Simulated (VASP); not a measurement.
# HfC (Fm-3m) in VASP: single point with PBE

Aim: the single point of HfC with PBE.

Everything below comes from runs of VASP 6.6.1. Logs are shortened: lines on timing, memory, paths and dates and some standing lists are left out, and cuts for length are marked.

**1. The cell of the first run**

It takes space group Fm-3m (No. 225, cubic). The conventional cell has a = 4.651 Å, b = 4.651 Å, c = 4.651 Å, α = 90.00°, β = 90.00°, γ = 90.00°. Within 3.1 Å of Hf (site symmetry m-3m) lie 6 C at 2.33 Å. C (site symmetry m-3m) has 6 Hf at 2.33 Å within 3.1 Å.

**2. Single point, PBE**

Input file INCAR:

```
SYSTEM = HfC
PREC     = Accurate       ! precision mode
ENCUT    = 600            ! plane-wave cutoff, eV
EDIFF    = 1E-6           ! SCF threshold, eV
ISMEAR   = 0              ! smearing method
SIGMA    = 0.1            ! smearing width, eV
LREAL    = .False.        ! projectors in reciprocal space
LASPH    = .True.         ! aspherical terms in the spheres
NELM     = 120            ! most SCF steps
ALGO     = Normal         ! electronic algorithm
ISIF     = 2              ! what is computed and relaxed
LWAVE    = .False.        ! write WAVECAR
LCHARG   = .False.        ! write CHGCAR
GGA      = PE             ! functional
NBANDS   = 14             ! bands
GGA_COMPAT= .False.
```

Input file KPOINTS:

```
regular mesh
0
Gamma
  16 16 16
  0 0 0
```

Input file POSCAR:

```
HfC
1.0
    0.0000000000      2.3256492556      2.3256492556
    2.3256492556      0.0000000000      2.3256492556
    2.3256492556      2.3256492556      0.0000000000
Hf C
1 1
Direct
    0.0000000000      0.0000000000      0.0000000000
    0.5000000000      0.5000000000      0.5000000000
```

Potentials or basis: VASP PAW PBE potentials, release 64 (Hf_pv, C).

Command:

```sh
$ cat potpaw_PBE.64/Hf_pv/POTCAR potpaw_PBE.64/C/POTCAR > POTCAR
$ mpirun -np 1 vasp_std > vasp.out
```

OUTCAR:

```text
SYSTEM = HfC
   PREC = Accurate
   ENCUT = 600
   EDIFF = 1E-6
   ISMEAR = 0
   LREAL = .False.
   LASPH = .True.
   NELM = 120
   ISIF = 2
   GGA = PE

 ion  position               nearest neighbor table
   1  0.000  0.000  0.000-   2 2.33   2 2.33   2 2.33   2 2.33   2 2.33   2 2.33
   2  0.500  0.500  0.500-   1 2.33   1 2.33   1 2.33   1 2.33   1 2.33   1 2.33

  LATTYP: Found a face centered cubic cell.
 ALAT       =     4.6512985112

  Lattice vectors:

 A1 = (   0.0000000000,   2.3256492556,   2.3256492556)
 A2 = (   2.3256492556,   0.0000000000,   2.3256492556)
 A3 = (   2.3256492556,   2.3256492556,   0.0000000000)

Analysis of symmetry for initial positions (statically):
=====================================================================
 Subroutine PRICEL returns:
 Original cell was already a primitive cell.

 Routine SETGRP: Setting up the symmetry group for a
 face centered cubic supercell.

 Subroutine GETGRP returns: Found 48 space group operations
 (whereof 48 operations were pure point group operations)
 out of a pool of 48 trial point group operations.

The static configuration has the point symmetry O_h .

Analysis of symmetry for dynamics (positions and initial velocities):
=====================================================================
 Subroutine PRICEL returns:
 Original cell was already a primitive cell.

 Routine SETGRP: Setting up the symmetry group for a
 face centered cubic supercell.

 Subroutine GETGRP returns: Found 48 space group operations
 (whereof 48 operations were pure point group operations)
 out of a pool of 48 trial point group operations.

The dynamic configuration has the point symmetry O_h .

 Subroutine INISYM returns: Found 48 space group operations
 (whereof 48 operations are pure point group operations),
 and found     1 'primitive' translations

----------------------------------------------------------------------------------------

                                     Primitive cell

  volume of cell :      25.1572

  direct lattice vectors                    reciprocal lattice vectors
     0.000000000  2.325649256  2.325649256    -0.214993727  0.214993727  0.214993727
     2.325649256  0.000000000  2.325649256     0.214993727 -0.214993727  0.214993727
     2.325649256  2.325649256  0.000000000     0.214993727  0.214993727 -0.214993727

  length of vectors
     3.288964719  3.288964719  3.288964719     0.372380058  0.372380058  0.372380058

  position of ions in fractional coordinates (direct lattice)
     0.000000000  0.000000000  0.000000000
     0.500000000  0.500000000  0.500000000

  ion indices of the primitive-cell ions
   primitive index   ion index
                 1           1
                 2           2

----------------------------------------------------------------------------------------

 KPOINTS: regular mesh

Automatic generation of k-mesh.
 Grid dimensions read from file:
 generate k-points for:   16   16   16

 Generating k-lattice:

  Cartesian coordinates                     Fractional coordinates (reciprocal lattice)
    -0.013437108  0.013437108  0.013437108     0.062500000  0.000000000  0.000000000
     0.013437108 -0.013437108  0.013437108     0.000000000  0.062500000  0.000000000
     0.013437108  0.013437108 -0.013437108     0.000000000  0.000000000  0.062500000

  Length of vectors
     0.023273754  0.023273754  0.023273754

  Shift w.r.t. Gamma in fractional coordinates (k-lattice)
     0.000000000  0.000000000  0.000000000

 Subroutine IBZKPT returns following result:
 ===========================================

 Found    145 irreducible k-points:

 Following reciprocal coordinates:
            Coordinates               Weight
  0.000000  0.000000  0.000000      1.000000
  0.062500  0.000000  0.000000      8.000000
  0.125000  0.000000  0.000000      8.000000
  0.187500  0.000000  0.000000      8.000000
  0.250000  0.000000  0.000000      8.000000
  0.312500  0.000000  0.000000      8.000000
[... 16 lines left out ...]
 -0.125000  0.062500  0.000000     24.000000
 -0.062500  0.062500  0.000000     12.000000
 [... further k-points ...]
   k-points           NKPTS =    145   k-points in BZ     NKDIM =    145   number of bands    NBANDS=     14
   number of dos      NEDOS =    301   number of ions     NIONS =      2
   total plane-waves  NPLWV =  21952
   dimension x,y,z NGX =    28 NGY =   28 NGZ =   28
   dimension x,y,z NGXF=    56 NGYF=   56 NGZF=   56
   ions per type =               1   1
   NGX,Y,Z   is equivalent  to a cutoff of  14.15, 14.15, 14.15 a.u.
   NGXF,Y,Z  is equivalent  to a cutoff of  28.31, 28.31, 28.31 a.u.
 SYSTEM =  HfC
   PREC   = accura    normal or accurate (medium, high low for compatibility)
   ISTART =      0    job   : 0-new  1-cont  2-samecut
   ICHARG =      2    charge: 1-file 2-atom 10-const
   ISPIN  =      1    spin polarized calculation?
   LNONCOLLINEAR =      F non collinear calculations
   LSORBIT =      F    spin-orbit coupling
   LASPH  =      T    aspherical Exc in radial PAW
   ENCUT  =  600.0 eV  44.10 Ry    6.64 a.u.   6.57  6.57  6.57*2*pi/ulx,y,z
   NELM   =    120;   NELMIN=  2; NELMDL= -5     # of ELM steps
   EDIFF  = 0.1E-05   stopping-criterion for ELM
   LREAL  =      F    real-space projection
   EDIFFG = 0.1E-04   stopping-criterion for IOM
   NSW    =      0    number of steps for IOM
   IBRION =     -1    ionic relax: 0-MD 1-quasi-New 2-CG
   NFREE  =      0    steps in history (QN), initial steepest desc. (CG)
   ISIF   =      2    stress and relaxation
   ISYM   =      2    0-nonsym 1-usesym 2-fastsym
   POTIM  = 0.5000    time-step for ionic-motion
   TEBEG  =    0.0;   TEEND  =   0.0 temperature during run
   PSTRESS=    0.0 pullay stress
   NELECT =      14.0000    total number of electrons
   NUPDOWN=      -1.0000    fix difference up-down
   EMIN   =  10.00;   EMAX   =-10.00  energy-range for DOS
   EFERMI =   0.00;   METHOD = LEGACY
   ISMEAR =     0;   SIGMA  =   0.10  broadening in eV -4-tet -1-fermi 0-gaus
   EFERMI_NEDOS =   21; number of points for ismear=-14 and -15
   IALGO  =     38    algorithm
   IMIX   =      4    mixing-type and parameters
     AMIX     =   0.40;   BMIX     =  1.00
     AMIX_MAG =   1.60;   BMIX_MAG =  1.00
  volume/ion in A,a.u.               =      12.58        84.88
  Fermi-wavevector in a.u.,A,eV,Ry     =   1.346573  2.544654 24.670891  1.813259
  Thomas-Fermi vector in A             =   2.474394
   LORBIT       =      0    0 simple, 1 ext, 2 COOP (PROOUT), +10 PAW based schemes
   GGA     = PE    functional components
   LHFCALC =     F    Hartree Fock is set to
   AEXX    =    0.0000 exact exchange contribution
   IVDW    =     0    specifies the selected vdW correction
   LEPSILON=     F    determine dielectric tensor
   LRPA    =     F    only Hartree local field effects (RPA)
 non-spin polarized calculation
 Gauss-broadening in eV      SIGMA  =   0.10
  energy-cutoff  :      600.00
  volume of cell :       25.16
 maximum number of plane-waves:       872
   NGX = 13   NGY = 13   NGZ = 13

 number of electron      14.0000000 magnetization

 Free energy of the ion-electron system (eV)
  ---------------------------------------------------
  ext. energy  EPLUGINS =         0.00000000
  ---------------------------------------------------
  free energy    TOTEN  =       -21.04701453 eV

  energy without entropy =      -21.04489002  energy(sigma->0) =      -21.04595228

 E-fermi :   5.9254     XC(G=0): -12.2810

 val. band max:        5.9032053920   @ k =   0.4375   0.3750   0.0000
 cond. band min:       5.9284609742   @ k =   0.1250   0.1250   0.0000
 fundamental gap:      0.0252555822
 Fermi energy:         5.9254231833

 k-point     1 :       0.0000    0.0000    0.0000
  band No.  band energies     occupation
      1     -23.6298      2.00000
      2     -23.6298      2.00000
      3     -23.6298      2.00000
      4      -6.3584      2.00000
      5       6.9463      0.00000
      6       6.9463      0.00000
      7       6.9463      0.00000
      8       7.3376      0.00000
      9       7.3376      0.00000
     10       7.3376      0.00000
     11       9.3345      0.00000
     12       9.3345      0.00000
     13      12.7645      0.00000
     14      16.9450      0.00000

 k-point     2 :       0.0625    0.0000    0.0000
  band No.  band energies     occupation
      1     -23.6572      2.00000
      2     -23.6325      2.00000
      3     -23.6325      2.00000
      4      -6.2600      2.00000
      5       6.2022      0.00009
      6       6.4364      0.00000
      7       6.4364      0.00000
      8       7.5570      0.00000
      9       7.5570      0.00000
     10       7.8316      0.00000
     11       9.8289      0.00000
     12       9.8289      0.00000
     13      12.9919      0.00000
     14      17.2236      0.00000

 k-point     3 :       0.1250    0.0000    0.0000
  band No.  band energies     occupation
      1     -23.7344      2.00000
      2     -23.6399      2.00000
      3     -23.6399      2.00000
      4      -5.9728      2.00000
      5       5.1415      2.00000
      6       5.6374      1.99995
      7       5.6374      1.99995
      8       7.8943      0.00000
      9       7.8943      0.00000
     10       8.2515      0.00000
     11      10.8926      0.00000
     12      10.8926      0.00000
     13      13.5819      0.00000
     14      17.9969      0.00000
[... 324 lines left out ...]
 k-point    23 :      -0.1250    0.0625    0.0000
  band No.  band energies     occupation
      1     -23.7792      2.00000
      2     -23.6651      2.00000
      3     -23.6367      2.00000
      4      -5.7610      2.00000
      5       4.5734      2.00000
      6       5.1105      2.00000
      7       5.3660      2.00000
      8       7.7829      0.00000
      9       8.4304      0.00000
     10       8.7002      0.00000
     11      10.6681      0.00000
     12      12.0327      0.00000
     13      14.0481      0.00000
     14      18.5389      0.00000

 k-point    24 :      -0.0625    0.0625    0.0000
  band No.  band energies     occupation
      1     -23.6951      2.00000
      2     -23.6478      2.00000
      3     -23.6318      2.00000
      4      -6.0999      2.00000
      5       5.5591      2.00000
      6       5.8630      1.62296
      7       5.9808      0.43380
      8       7.4985      0.00000
      9       8.1489      0.00000
     10       8.1557      0.00000
     11       9.9222      0.00000
     12      10.8188      0.00000
     13      13.3663      0.00000
     14      17.6656      0.00000

 [... further k-points ...]

------------------------ aborting loop because EDIFF is reached ----------------------------------------

  FORCE on cell =-STRESS in cart. coord.  units (eV):
  Direction    XX          YY          ZZ          XY          YZ          ZX
  --------------------------------------------------------------------------------------
  -------------------------------------------------------------------------------------
  Total       -0.1138601     -0.1138601     -0.1138601     -0.0000000      0.0000000     -0.0000000
  in kB       -7.2513606     -7.2513606     -7.2513606     -0.0000000      0.0000000     -0.0000000
  external PRESSURE =      -7.2513606 kB  Pullay stress =       0.0000000 kB

 VOLUME and BASIS-vectors are now :
 -----------------------------------------------------------------------------
  energy-cutoff  :      600.00
  volume of cell :       25.16
      direct lattice vectors                 reciprocal lattice vectors
     0.000000000  2.325649256  2.325649256    -0.214993727  0.214993727  0.214993727
     2.325649256  0.000000000  2.325649256     0.214993727 -0.214993727  0.214993727
     2.325649256  2.325649256  0.000000000     0.214993727  0.214993727 -0.214993727

 POSITION                                       TOTAL-FORCE (eV/Angst)
 -----------------------------------------------------------------------------------
      0.00000      0.00000      0.00000         0.000000      0.000000      0.000000
      2.32565      2.32565      2.32565         0.000000      0.000000     -0.000000
 -----------------------------------------------------------------------------------
    total drift:                                0.000000      0.000000      0.000000

  FREE ENERGIE OF THE ION-ELECTRON SYSTEM (eV)
  ---------------------------------------------------
  free  energy   TOTEN  =       -21.0470145349 eV

  energy  without entropy=      -21.0448900164  energy(sigma->0) =      -21.04595228
```

Run time: 62 s. Hardware: 1 thread of Intel Xeon 8481C, shared host; peak memory 0.21 GiB.

What came out:

* Free energy: -21.0470 eV
* Pressure: -0.7 GPa
* Band gap on the k mesh: zero (bands 7 and 8 overlap by 1.42 eV)

Levels at points of the mesh, in eV from the Fermi level:
| k point | band 3 | band 4 | band 5 | band 6 | band 7 | band 8 | band 9 | band 10 | band 11 | band 12 |
| --- | --- | --- | --- | --- | --- | --- | --- | --- | --- | --- |
| (0.00, 0.00, 0.00) | -29.56 | -12.28 | 1.02 | 1.02 | 1.02 | 1.41 | 1.41 | 1.41 | 3.41 | 3.41 |
| (0.50, 0.00, 0.00) | -29.62 | -8.55 | -6.11 | -2.96 | -2.96 | 5.33 | 5.33 | 5.80 | 6.57 | 11.40 |
| (0.50, 0.50, 0.00) | -29.79 | -10.38 | -2.57 | -1.75 | -0.08 | -0.08 | 5.32 | 6.75 | 6.75 | 8.44 |

Caveat: spin-orbit coupling is left out, which moves the levels of the heavy elements.

The gap in the log of VASP goes by the Fermi energy; the results here count the filled bands.